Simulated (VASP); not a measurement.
# AlRu (Pm-3m) in VASP: single point with PBE

Aim: the single point of AlRu with PBE.

All numbers are computed with VASP 6.6.1; they aren't measurements. Logs are shortened: lines on timing, memory, paths and dates and some standing lists are left out, and cuts for length are marked.

## 1. The cell of the first run

Symmetry: Pm-3m, No. 221, cubic system. The conventional cell has a = 3.001 Å, b = 3.001 Å, c = 3.001 Å, α = 90.00°, β = 90.00°, γ = 90.00°. Within 3.4 Å of Ru (site symmetry m-3m) lie 8 Al at 2.60 Å and 6 Ru at 3.00 Å. Al (site symmetry m-3m) has 8 Ru at 2.60 Å and 6 Al at 3.00 Å within 3.4 Å.

## 2. Single point, PBE, collinear spin, antiferromagnetic start

Input file INCAR:

```
  PREC = Accurate
  ENCUT = 500
  EDIFF = 1E-6
  ISMEAR = -1
  SIGMA = 0.05
  LREAL = F
  LASPH = T
  NELM = 200
  ALGO = Normal
  ISIF = 2
  LWAVE = F
  LCHARG = F
  ISPIN = 2
  MAGMOM = 1 -1 0 0
  LORBIT = 11
  LMAXMIX = 4
  GGA = PE
  NBANDS = 29
  GGA_COMPAT = F
```

Input file KPOINTS:

```
Automatic mesh
0
Gamma
  5 5 5
```

Input file POSCAR:

```
AlRu
1.0
    0.0000000000      3.0014466353      3.0014466353
    3.0014466353      0.0000000000      3.0014466353
    3.0014466353      3.0014466353      0.0000000000
Ru Al
2 2
Direct
    0.0000000000      0.0000000000      0.0000000000
    0.5000000000      0.5000000000      0.5000000000
    0.2500000000      0.2500000000      0.2500000000
    0.7500000000      0.7500000000      0.7500000000
```

Potentials or basis: VASP PAW PBE potentials, release 64 (Ru_pv, Al).

Started as:

```
> cat potpaw_PBE.64/Ru_pv/POTCAR potpaw_PBE.64/Al/POTCAR > POTCAR
> mpirun -np 1 vasp_std > vasp.out
```

OUTCAR:

```text
PREC = Accurate
   ENCUT = 500
   EDIFF = 1E-6
   ISMEAR = -1
   LREAL = F
   LASPH = T
   NELM = 200
   ISIF = 2
   ISPIN = 2
   LORBIT = 11
   GGA = PE

 ion  position               nearest neighbor table
   1  0.000  0.000  0.000-   4 2.60   4 2.60   4 2.60   3 2.60   3 2.60   3 2.60   4 2.60   3 2.60
                             2 3.00   2 3.00   2 3.00   2 3.00   2 3.00   2 3.00
   2  0.500  0.500  0.500-   3 2.60   3 2.60   3 2.60   4 2.60   4 2.60   4 2.60   4 2.60   3 2.60
                             1 3.00   1 3.00   1 3.00   1 3.00   1 3.00   1 3.00
   3  0.250  0.250  0.250-   1 2.60   1 2.60   1 2.60   2 2.60   2 2.60   2 2.60   2 2.60   1 2.60
                             4 3.00   4 3.00   4 3.00   4 3.00   4 3.00   4 3.00
   4  0.750  0.750  0.750-   2 2.60   2 2.60   2 2.60   1 2.60   1 2.60   1 2.60   2 2.60   1 2.60
                             3 3.00   3 3.00   3 3.00   3 3.00   3 3.00   3 3.00

  LATTYP: Found a face centered cubic cell.
 ALAT       =     6.0028932706

  Lattice vectors:

 A1 = (   0.0000000000,   3.0014466353,   3.0014466353)
 A2 = (   3.0014466353,   0.0000000000,   3.0014466353)
 A3 = (   3.0014466353,   3.0014466353,   0.0000000000)

Analysis of symmetry for initial positions (statically):
=====================================================================
 Subroutine PRICEL returns following result:

  LATTYP: Found a simple cubic cell.
 ALAT       =     3.0014466353
[... 12 lines left out ...]
 Subroutine GETGRP returns: Found 48 space group operations
 (whereof 48 operations were pure point group operations)
 out of a pool of 48 trial point group operations.

The static configuration has the point symmetry O_h .

Analysis of symmetry for dynamics (positions and initial velocities):
=====================================================================
 Subroutine PRICEL returns following result:

  LATTYP: Found a simple cubic cell.
 ALAT       =     3.0014466353
[... 12 lines left out ...]
 Subroutine GETGRP returns: Found 48 space group operations
 (whereof 48 operations were pure point group operations)
 out of a pool of 48 trial point group operations.

The dynamic configuration has the point symmetry O_h .

Analysis of structural, dynamic, and magnetic symmetry:
=====================================================================
 Subroutine PRICEL returns following result:

  LATTYP: Found a simple cubic cell.
 ALAT       =     3.0014466353
[... 12 lines left out ...]
 Subroutine GETGRP returns: Found 48 space group operations
 (whereof 48 operations were pure point group operations)
 out of a pool of 48 trial point group operations.

The overall configuration has the point symmetry O_h .

 Subroutine INISYM returns: Found 48 space group operations
 (whereof 48 operations are pure point group operations),
 and found     2 'primitive' translations

----------------------------------------------------------------------------------------

                                     Primitive cell

  volume of cell :      27.0391

  direct lattice vectors                    reciprocal lattice vectors
    -3.001446635  0.000000000  0.000000000    -0.333172674  0.000000000  0.000000000
     0.000000000  0.000000000  3.001446635     0.000000000  0.000000000  0.333172674
     0.000000000  3.001446635  0.000000000     0.000000000  0.333172674  0.000000000

  length of vectors
     3.001446635  3.001446635  3.001446635     0.333172674  0.333172674  0.333172674

  position of ions in fractional coordinates (direct lattice)
     0.000000000  0.000000000  0.000000000
     0.500000000  0.500000000  0.500000000

  ion indices of the primitive-cell ions
   primitive index   ion index
                 1           1
                 2           3

----------------------------------------------------------------------------------------

 KPOINTS: Automatic mesh

Automatic generation of k-mesh.
 Grid dimensions read from file:
 generate k-points for:    5    5    5

 Generating k-lattice:

  Cartesian coordinates                     Fractional coordinates (reciprocal lattice)
    -0.033317267  0.033317267  0.033317267     0.200000000  0.000000000  0.000000000
     0.033317267 -0.033317267  0.033317267     0.000000000  0.200000000  0.000000000
     0.033317267  0.033317267 -0.033317267     0.000000000  0.000000000  0.200000000

  Length of vectors
     0.057707200  0.057707200  0.057707200

  Shift w.r.t. Gamma in fractional coordinates (k-lattice)
     0.000000000  0.000000000  0.000000000

 Subroutine IBZKPT returns following result:
 ===========================================

 Found     10 irreducible k-points:

 Following reciprocal coordinates:
            Coordinates               Weight
  0.000000  0.000000  0.000000      1.000000
  0.200000  0.000000  0.000000      8.000000
  0.400000  0.000000  0.000000      8.000000
  0.200000  0.200000  0.000000      6.000000
  0.400000  0.200000  0.000000     24.000000
 -0.400000  0.200000  0.000000     24.000000
 -0.200000  0.200000  0.000000     12.000000
  0.400000  0.400000  0.000000      6.000000
 -0.400000  0.400000  0.000000     12.000000
 -0.400000  0.400000  0.200000     24.000000
   k-points           NKPTS =     10   k-points in BZ     NKDIM =     10   number of bands    NBANDS=     29
   number of dos      NEDOS =    301   number of ions     NIONS =      4
   total plane-waves  NPLWV =  32768
   dimension x,y,z NGX =    32 NGY =   32 NGZ =   32
   dimension x,y,z NGXF=    64 NGYF=   64 NGZF=   64
   ions per type =               2   2
   NGX,Y,Z   is equivalent  to a cutoff of  12.53, 12.53, 12.53 a.u.
   NGXF,Y,Z  is equivalent  to a cutoff of  25.07, 25.07, 25.07 a.u.
 SYSTEM =  unknown system
   PREC   = accura    normal or accurate (medium, high low for compatibility)
   ISTART =      0    job   : 0-new  1-cont  2-samecut
   ICHARG =      2    charge: 1-file 2-atom 10-const
   ISPIN  =      2    spin polarized calculation?
   LNONCOLLINEAR =      F non collinear calculations
   LSORBIT =      F    spin-orbit coupling
   LASPH  =      T    aspherical Exc in radial PAW
   ENCUT  =  500.0 eV  36.75 Ry    6.06 a.u.   7.74  7.74  7.74*2*pi/ulx,y,z
   NELM   =    200;   NELMIN=  2; NELMDL= -5     # of ELM steps
   EDIFF  = 0.1E-05   stopping-criterion for ELM
   LREAL  =      F    real-space projection
[... 7 lines left out ...]
   TEBEG  =    0.0;   TEEND  =   0.0 temperature during run
   PSTRESS=    0.0 pullay stress
   NELECT =      34.0000    total number of electrons
   NUPDOWN=      -1.0000    fix difference up-down
   EMIN   =  10.00;   EMAX   =-10.00  energy-range for DOS
   EFERMI =   0.00;   METHOD = LEGACY
   ISMEAR =    -1;   SIGMA  =   0.05  broadening in eV -4-tet -1-fermi 0-gaus
   EFERMI_NEDOS =   21; number of points for ismear=-14 and -15
   IALGO  =     38    algorithm
   IMIX   =      4    mixing-type and parameters
     AMIX     =   0.40;   BMIX     =  1.00
     AMIX_MAG =   1.60;   BMIX_MAG =  1.00
  volume/ion in A,a.u.               =      13.52        91.23
  Fermi-wavevector in a.u.,A,eV,Ry     =   1.402471  2.650286 26.761633  1.966925
  Thomas-Fermi vector in A             =   2.525229
   LORBIT       =     11    0 simple, 1 ext, 2 COOP (PROOUT), +10 PAW based schemes
   GGA     = PE    functional components
   LHFCALC =     F    Hartree Fock is set to
   AEXX    =    0.0000 exact exchange contribution
   IVDW    =     0    specifies the selected vdW correction
   LEPSILON=     F    determine dielectric tensor
   LRPA    =     F    only Hartree local field effects (RPA)
 spin polarized calculation
  energy-cutoff  :      500.00
  volume of cell :       54.08
 maximum number of plane-waves:      1389
   NGX = 15   NGY = 15   NGZ = 15

 number of electron      34.0000012 magnetization      -0.0000000

 number of electron      34.0000012 magnetization       0.0000000

 Free energy of the ion-electron system (eV)
  ---------------------------------------------------
  ext. energy  EPLUGINS =         0.00000000
  ---------------------------------------------------
  free energy    TOTEN  =       -28.47818255 eV

  energy without entropy =      -28.44288956  energy(sigma->0) =      -28.46053606

 E-fermi :  10.5866     XC(G=0): -12.5144

 val. band max:       10.5496499237   @ k =   0.4000   0.4000   0.0000
 cond. band min:      10.6216937180   @ k =  -0.4000   0.4000   0.0000
 fundamental gap:      0.0720437943
 Fermi energy:        10.5866177704

 spin component 1

 k-point     1 :       0.0000    0.0000    0.0000
  band No.  band energies     occupation
      1     -31.3306      1.00000
      2     -31.3306      1.00000
      3     -31.3306      1.00000
      4     -31.1766      1.00000
      5     -31.1766      1.00000
      6     -31.1766      1.00000
[... 309 lines left out ...]
     28      22.7267      0.00000
     29      22.7274      0.00000
 Fermi energy:        10.5866177704

 spin component 2

 k-point     1 :       0.0000    0.0000    0.0000
  band No.  band energies     occupation
      1     -31.3306      1.00000
      2     -31.3306      1.00000
      3     -31.3306      1.00000
      4     -31.1766      1.00000
      5     -31.1766      1.00000
      6     -31.1766      1.00000
[... 309 lines left out ...]
     28      22.7263      0.00000
     29      23.3990      0.00000

------------------------ aborting loop because EDIFF is reached ----------------------------------------

  FORCE on cell =-STRESS in cart. coord.  units (eV):
  Direction    XX          YY          ZZ          XY          YZ          ZX
  --------------------------------------------------------------------------------------
  -------------------------------------------------------------------------------------
  Total        0.2717105      0.2717105      0.2717105     -0.0000000     -0.0000000     -0.0000000
  in kB        8.0499869      8.0499869      8.0499869     -0.0000000     -0.0000000     -0.0000000
  external PRESSURE =       8.0499869 kB  Pullay stress =       0.0000000 kB

 VOLUME and BASIS-vectors are now :
 -----------------------------------------------------------------------------
  energy-cutoff  :      500.00
  volume of cell :       54.08
      direct lattice vectors                 reciprocal lattice vectors
     0.000000000  3.001446635  3.001446635    -0.166586337  0.166586337  0.166586337
     3.001446635  0.000000000  3.001446635     0.166586337 -0.166586337  0.166586337
     3.001446635  3.001446635  0.000000000     0.166586337  0.166586337 -0.166586337

 POSITION                                       TOTAL-FORCE (eV/Angst)
 -----------------------------------------------------------------------------------
      0.00000      0.00000      0.00000         0.000000      0.000000      0.000000
      3.00145      3.00145      3.00145        -0.000000      0.000000     -0.000000
      1.50072      1.50072      1.50072         0.000000     -0.000000      0.000000
      4.50217      4.50217      4.50217         0.000000     -0.000000     -0.000000
 -----------------------------------------------------------------------------------
    total drift:                                0.000000     -0.000000      0.000000

  FREE ENERGIE OF THE ION-ELECTRON SYSTEM (eV)
  ---------------------------------------------------
  free  energy   TOTEN  =       -28.4781825487 eV

  energy  without entropy=      -28.4428895616  energy(sigma->0) =      -28.46053606

 total charge

# of ion       s       p       d       tot
------------------------------------------
    1        0.332   6.238   6.202  12.771
    2        0.332   6.238   6.202  12.771
    3        0.390   0.415   0.000   0.805
    4        0.390   0.415   0.000   0.805
--------------------------------------------------
tot          1.444  13.305  12.404  27.153

 magnetization (x)

# of ion       s       p       d       tot
------------------------------------------
    1       -0.000   0.000   0.000   0.000
    2        0.000  -0.000  -0.000  -0.000
    3        0.000   0.000   0.000   0.000
    4        0.000   0.000   0.000   0.000
--------------------------------------------------
tot          0.000   0.000   0.000   0.000
```

Run time: 23 s. Hardware: 1 thread of Intel Xeon 8481C, shared host; peak memory 0.21 GiB.

What came out:

| Quantity | Value |
| --- | --- |
| Free energy | -28.4782 eV |
| Pressure | 0.8 GPa |
| Band gap on the k mesh | zero (filled and empty bands overlap) |
| Net moment | 0.00 μB per cell |
| Valence electrons inside the program's atomic spheres | Ru 12.77; Al 0.81 |

Caveat: the k points lie up to 0.36 Å⁻¹ apart, too coarse for converged energies and pressures of a metal.

The gap in the log of VASP goes by the Fermi energy; the results here count the filled bands.